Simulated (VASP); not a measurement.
# TiGa3Ru (R-3) in VASP: single point with PBE

Aim: the single point of TiGa3Ru with PBE.

Everything below comes from runs of VASP 6.6.1. Logs are shortened: lines on timing, memory, paths and dates and some standing lists are left out, and cuts for length are marked.

## 1. The cell of the first run

Symmetry: R-3, No. 148, trigonal system. Conventional cell: a = 5.956 Å, b = 5.956 Å, c = 16.367 Å, α = 90.00°, β = 90.00°, γ = 120.00°. Within 2.9 Å of Ga (site symmetry 1) lie 2 Ti at 2.20 to 2.41 Å and 2 Ru at 2.45 to 2.54 Å. Within 2.9 Å of Ti (site symmetry 3) lie 6 Ga at 2.20 to 2.41 Å. Ru (site symmetry 3) has 6 Ga at 2.45 to 2.54 Å within 3.2 Å.

## 2. Single point, PBE

INCAR reads:

```
PREC = Accurate
ENCUT = 500
EDIFF = 1E-6
ISMEAR = -1
SIGMA = 0.1
LREAL = F
LASPH = T
NELM = 120
ALGO = Normal
ISIF = 2
LWAVE = F
LCHARG = F
GGA = PE
NBANDS = 76
GGA_COMPAT = F
```

KPOINTS reads:

```
regular mesh
0
Gamma
  6 6 6
```

POSCAR reads:

```
TiGa3Ru
1.0
    2.7499830000     -5.2826720000      0.0000000000
    0.0000000000      3.3571110000     -4.9192350000
    6.4489540000      0.0000000000      0.0000000000
Ga Ti Ru
6 2 2
Direct
    0.8230000000      0.7790000000      0.7350000000
    0.4860000000      0.0440000000      0.7350000000
    0.2210000000      0.4420000000      0.7350000000
    0.1770000000      0.2210000000      0.2650000000
    0.5140000000      0.9560000000      0.2650000000
    0.7790000000      0.5580000000      0.2650000000
    0.7070000000      0.8535000000      0.4395000000
    0.2930000000      0.1465000000      0.5605000000
    0.2902000000      0.6451000000      0.0647000000
    0.7098000000      0.3549000000      0.9353000000
```

Potentials or basis: VASP PAW PBE potentials, release 64 (Ga_d, Ti_sv, Ru_pv).

Launch:

```console
$ cat potpaw_PBE.64/Ga_d/POTCAR potpaw_PBE.64/Ti_sv/POTCAR potpaw_PBE.64/Ru_pv/POTCAR > POTCAR
$ mpirun -np 1 vasp_std > vasp.out
```

OUTCAR:

```text
PREC = Accurate
   ENCUT = 500
   EDIFF = 1E-6
   ISMEAR = -1
   LREAL = F
   LASPH = T
   NELM = 120
   ISIF = 2
   GGA = PE

 ion  position               nearest neighbor table
   1  0.823  0.779  0.735-   8 2.20   7 2.41  10 2.45   9 2.54
   2  0.486  0.044  0.735-   8 2.20   7 2.41  10 2.45   9 2.54
   3  0.221  0.442  0.735-   8 2.20   7 2.41  10 2.45   9 2.54
   4  0.177  0.221  0.265-   7 2.20   8 2.41   9 2.45  10 2.54
   5  0.514  0.956  0.265-   7 2.20   8 2.41   9 2.45  10 2.54
   6  0.779  0.558  0.265-   7 2.20   8 2.41   9 2.45  10 2.54
   7  0.707  0.853  0.440-   5 2.20   6 2.20   4 2.20   1 2.41   2 2.41   3 2.41
   8  0.293  0.147  0.560-   2 2.20   3 2.20   1 2.20   4 2.41   5 2.41   6 2.41
   9  0.290  0.645  0.065-   6 2.45   5 2.45   4 2.45   1 2.54   3 2.54   2 2.54
  10  0.710  0.355  0.935-   3 2.45   2 2.45   1 2.45   4 2.54   6 2.54   5 2.54

  LATTYP: Found a trigonal (rhomboedric) cell.
 ALAT       =     6.4489541725
 COS(alpha) =     0.5735766188

  Lattice vectors:

 A1 = (   3.6989710000,   5.2826720000,   0.0000000000)
 A2 = (   3.6989710000,   1.9255610000,   4.9192350000)
 A3 = (   6.4489540000,   0.0000000000,   0.0000000000)

Analysis of symmetry for initial positions (statically):
=====================================================================
 Subroutine PRICEL returns:
 Original cell was already a primitive cell.

 Routine SETGRP: Setting up the symmetry group for a
 trigonal (rhombohedral) supercell.

 Subroutine GETGRP returns: Found  6 space group operations
 (whereof  6 operations were pure point group operations)
 out of a pool of 12 trial point group operations.

The static configuration has the point symmetry S_6 .

Analysis of symmetry for dynamics (positions and initial velocities):
=====================================================================
 Subroutine PRICEL returns:
 Original cell was already a primitive cell.

 Routine SETGRP: Setting up the symmetry group for a
 trigonal (rhombohedral) supercell.

 Subroutine GETGRP returns: Found  6 space group operations
 (whereof  6 operations were pure point group operations)
 out of a pool of 12 trial point group operations.

The dynamic configuration has the point symmetry S_6 .

 Subroutine INISYM returns: Found  6 space group operations
 (whereof  6 operations are pure point group operations),
 and found     1 'primitive' translations

----------------------------------------------------------------------------------------

                                     Primitive cell

  volume of cell :     167.5871

  direct lattice vectors                    reciprocal lattice vectors
     2.749983000 -5.282672000  0.000000000     0.000000000 -0.189298143 -0.129185712
     0.000000000  3.357111000 -4.919235000     0.000000000  0.000000000 -0.203283641
     6.448954000  0.000000000  0.000000000     0.155063906  0.080721102  0.055087773

  length of vectors
     5.955588129  5.955591260  6.448954000     0.229178392  0.203283641  0.183290409

  position of ions in fractional coordinates (direct lattice)
     0.823000000  0.779000000  0.735000000
     0.486000000  0.044000000  0.735000000
     0.221000000  0.442000000  0.735000000
     0.177000000  0.221000000  0.265000000
     0.514000000  0.956000000  0.265000000
     0.779000000  0.558000000  0.265000000
     0.707000000  0.853500000  0.439500000
     0.293000000  0.146500000  0.560500000
     0.290200000  0.645100000  0.064700000
     0.709800000  0.354900000  0.935300000

  ion indices of the primitive-cell ions
   primitive index   ion index
                 1           1
                 2           2
                 3           3
                 4           4
                 5           5
                 6           6
                 7           7
                 8           8
                 9           9
                10          10

----------------------------------------------------------------------------------------

 KPOINTS: regular mesh

Automatic generation of k-mesh.
 Grid dimensions read from file:
 generate k-points for:    6    6    6

 Generating k-lattice:

  Cartesian coordinates                     Fractional coordinates (reciprocal lattice)
     0.000000000 -0.031549691 -0.021530952     0.166666667  0.000000000  0.000000000
     0.000000000  0.000000000 -0.033880607     0.000000000  0.166666667  0.000000000
     0.025843984  0.013453517  0.009181295    -0.000000000  0.000000000  0.166666667

  Length of vectors
     0.038196399  0.033880607  0.030548402

  Shift w.r.t. Gamma in fractional coordinates (k-lattice)
     0.000000000  0.000000000  0.000000000

 Subroutine IBZKPT returns following result:
 ===========================================

 Found     40 irreducible k-points:

 Following reciprocal coordinates:
            Coordinates               Weight
  0.000000  0.000000  0.000000      1.000000
  0.166667  0.000000  0.000000      6.000000
  0.333333  0.000000  0.000000      6.000000
  0.500000  0.000000  0.000000      3.000000
  0.000000  0.166667  0.000000      6.000000
  0.166667  0.166667  0.000000      6.000000
[... 16 lines left out ...]
  0.333333  0.166667  0.166667      6.000000
  0.166667  0.333333  0.333333      6.000000
 [... further k-points ...]
   k-points           NKPTS =     40   k-points in BZ     NKDIM =     40   number of bands    NBANDS=     76
   number of dos      NEDOS =    301   number of ions     NIONS =     10
   total plane-waves  NPLWV = 110592
   dimension x,y,z NGX =    48 NGY =   48 NGZ =   48
   dimension x,y,z NGXF=    96 NGYF=   96 NGZF=   96
   ions per type =               6   2   2
   NGX,Y,Z   is equivalent  to a cutoff of  13.40, 13.40, 12.37 a.u.
   NGXF,Y,Z  is equivalent  to a cutoff of  26.80, 26.80, 24.75 a.u.
 SYSTEM =  unknown system
   PREC   = accura    normal or accurate (medium, high low for compatibility)
   ISTART =      0    job   : 0-new  1-cont  2-samecut
   ICHARG =      2    charge: 1-file 2-atom 10-const
   ISPIN  =      1    spin polarized calculation?
   LNONCOLLINEAR =      F non collinear calculations
   LSORBIT =      F    spin-orbit coupling
   LASPH  =      T    aspherical Exc in radial PAW
   ENCUT  =  500.0 eV  36.75 Ry    6.06 a.u.  10.86 10.86 11.76*2*pi/ulx,y,z
   NELM   =    120;   NELMIN=  2; NELMDL= -5     # of ELM steps
   EDIFF  = 0.1E-05   stopping-criterion for ELM
   LREAL  =      F    real-space projection
[... 7 lines left out ...]
   TEBEG  =    0.0;   TEEND  =   0.0 temperature during run
   PSTRESS=    0.0 pullay stress
   NELECT =     130.0000    total number of electrons
   NUPDOWN=      -1.0000    fix difference up-down
   EMIN   =  10.00;   EMAX   =-10.00  energy-range for DOS
   EFERMI =   0.00;   METHOD = LEGACY
   ISMEAR =    -1;   SIGMA  =   0.10  broadening in eV -4-tet -1-fermi 0-gaus
   EFERMI_NEDOS =   21; number of points for ismear=-14 and -15
   IALGO  =     38    algorithm
   IMIX   =      4    mixing-type and parameters
     AMIX     =   0.40;   BMIX     =  1.00
     AMIX_MAG =   1.60;   BMIX_MAG =  1.00
  volume/ion in A,a.u.               =      16.76       113.09
  Fermi-wavevector in a.u.,A,eV,Ry     =   1.504212  2.842549 30.785283  2.262654
  Thomas-Fermi vector in A             =   2.615221
   LORBIT       =      0    0 simple, 1 ext, 2 COOP (PROOUT), +10 PAW based schemes
   GGA     = PE    functional components
   LHFCALC =     F    Hartree Fock is set to
   AEXX    =    0.0000 exact exchange contribution
   IVDW    =     0    specifies the selected vdW correction
   LEPSILON=     F    determine dielectric tensor
   LRPA    =     F    only Hartree local field effects (RPA)
 non-spin polarized calculation
  energy-cutoff  :      500.00
  volume of cell :      167.59
 maximum number of plane-waves:      4296
 NGX is ok and might be reduce to    48

 number of electron     129.9999984 magnetization

 Free energy of the ion-electron system (eV)
  ---------------------------------------------------
  ext. energy  EPLUGINS =         0.00000000
  ---------------------------------------------------
  free energy    TOTEN  =       -42.65342130 eV

  energy without entropy =      -42.34604922  energy(sigma->0) =      -42.49973526

 E-fermi :   7.1678     XC(G=0): -11.6076

 val. band max:        7.1670633621   @ k =   0.0000   0.0000   0.1667
 cond. band min:       7.1971711396   @ k =  -0.3333   0.1667   0.3333
 fundamental gap:      0.0301077776
 Fermi energy:         7.1678242892

 k-point     1 :       0.0000    0.0000    0.0000
  band No.  band energies     occupation
      1     -49.0858      2.00000
      2     -49.0770      2.00000
      3     -34.8407      2.00000
      4     -34.8407      2.00000
      5     -34.8262      2.00000
      6     -34.8234      2.00000
[... 68 lines left out ...]
     75       9.6002      0.00000
     76       9.6118      0.00000

 k-point     2 :       0.1667    0.0000    0.0000
  band No.  band energies     occupation
      1     -49.0853      2.00000
      2     -49.0775      2.00000
      3     -34.8411      2.00000
      4     -34.8398      2.00000
      5     -34.8258      2.00000
      6     -34.8242      2.00000
[... 68 lines left out ...]
     75       9.7011      0.00000
     76       9.8871      0.00000

 k-point     3 :       0.3333    0.0000    0.0000
  band No.  band energies     occupation
      1     -49.0839      2.00000
      2     -49.0789      2.00000
      3     -34.8420      2.00000
      4     -34.8376      2.00000
      5     -34.8263      2.00000
      6     -34.8247      2.00000
[... 1648 lines left out ...]
     75      10.1244      0.00000
     76      10.3449      0.00000

 k-point    24 :       0.1667    0.3333    0.3333
  band No.  band energies     occupation
      1     -49.0829      2.00000
      2     -49.0799      2.00000
      3     -34.8427      2.00000
      4     -34.8352      2.00000
      5     -34.8283      2.00000
      6     -34.8237      2.00000
[... 68 lines left out ...]
     75      10.2100      0.00000
     76      10.3875      0.00000

 [... further k-points ...]

------------------------ aborting loop because EDIFF is reached ----------------------------------------

  FORCE on cell =-STRESS in cart. coord.  units (eV):
  Direction    XX          YY          ZZ          XY          YZ          ZX
  --------------------------------------------------------------------------------------
  -------------------------------------------------------------------------------------
  Total       23.4456040     26.6311145     27.2637939     -2.2746868     -0.8081061     -1.5523532
  in kB      224.1462676    254.6006032    260.6491883    -21.7466167     -7.7257116    -14.8409135
  external PRESSURE =     246.4653530 kB  Pullay stress =       0.0000000 kB

 VOLUME and BASIS-vectors are now :
 -----------------------------------------------------------------------------
  energy-cutoff  :      500.00
  volume of cell :      167.59
      direct lattice vectors                 reciprocal lattice vectors
     2.749983000 -5.282672000  0.000000000     0.000000000 -0.189298143 -0.129185712
     0.000000000  3.357111000 -4.919235000     0.000000000  0.000000000 -0.203283641
     6.448954000  0.000000000  0.000000000     0.155063906  0.080721102  0.055087773

 POSITION                                       TOTAL-FORCE (eV/Angst)
 -----------------------------------------------------------------------------------
      7.00322     -1.73245     -3.83208         1.057756      2.054086      3.445305
      6.07647     -2.41967     -0.21645         3.848084     -1.403179      0.656938
      5.34773      0.31637     -2.17430         2.289312      3.094650     -1.546100
      2.19572     -0.19311     -1.08715        -1.057756     -2.054086     -3.445305
      3.12246      0.49410     -4.70279        -3.848084      1.403179     -0.656938
      3.85121     -2.24193     -2.74493        -2.289312     -3.094650      1.546100
      4.77855     -0.86955     -4.19857         2.305565      1.200200      0.819073
      4.42038     -1.05601     -0.72067        -2.305565     -1.200200     -0.819073
      1.21529      0.63264     -3.17340        -0.211566     -0.110134     -0.075161
      7.98364     -2.55820     -1.74584         0.211566      0.110134      0.075161
 -----------------------------------------------------------------------------------
    total drift:                                0.000000     -0.000000     -0.000000

  FREE ENERGIE OF THE ION-ELECTRON SYSTEM (eV)
  ---------------------------------------------------
  free  energy   TOTEN  =       -42.6534213033 eV

  energy  without entropy=      -42.3460492217  energy(sigma->0) =      -42.49973526
```

It took 20 min on 1 thread of Intel Xeon 8259CL, shared host; peak memory 0.57 GiB.

What came out:

- Free energy: -42.6534 eV
- Pressure: 24.6 GPa
- Largest force: 4.148 eV/Å
- Band gap on the k mesh: zero (bands 65 and 66 overlap by 0.37 eV)

Forces on the atoms (eV/Å):
```
Ga   1.058  2.054  3.445
Ga   3.848 -1.403  0.657
Ga   2.289  3.095 -1.546
Ga  -1.058 -2.054 -3.445
Ga  -3.848  1.403 -0.657
Ga  -2.289 -3.095  1.546
Ti   2.306  1.200  0.819
Ti  -2.306 -1.200 -0.819
Ru  -0.212 -0.110 -0.075
Ru   0.212  0.110  0.075
```

Caveat: the cell stands under pressure; forces of over 1 eV/Å act on the atoms, so gaps and moduli don't describe the material at rest.

The gap in the log of VASP goes by the Fermi energy; the results here count the filled bands.